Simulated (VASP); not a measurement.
Na: single point with BLYP

Na:

```
Na
1.0
     3.75771    0.00000    0.00000
    -1.87886    3.25427    0.00000
     0.00000    0.00000    6.12857
Na
2
Direct
  0.33333 0.66667 0.25000
  0.66667 0.33333 0.75000
```

This isn't the form of Na at room conditions, which is bcc.

```json
{
 "Program": "VASP 6.6.1",
 "Task": "single point",
 "Functional": "BLYP",
 "Potentials or basis": "VASP PAW PBE potentials, release 64 (Na_pv)",
 "Cutoff": "500 eV",
 "k mesh": "10 × 10 × 5",
 "Occupations": "fermi-dirac, width 0.1 eV",
 "Spin": "no spin polarisation"
}
```

* Pressure: 0.0 GPa
* Band gap on the k mesh: zero (bands 7 and 8 overlap by 3.06 eV)

Levels at points of the mesh, in eV from the Fermi level:
```tsv
k point	band 5	band 6	band 7	band 8	band 9	band 10
(0.00, 0.00, 0.00)	-25.27	-25.27	-3.25	0.65	0.89	9.93
(0.50, 0.00, 0.00)	-25.28	-25.28	0.31	0.31	3.88	3.97
```

Run time: 35 s on 1 thread of Intel(R) Xeon(R) Processor (Emerald Rapids), with other jobs on the host, peak memory 0.19 GiB.

Caveat: the PAW data sets were made with another functional, which shifts forces and pressure a little.
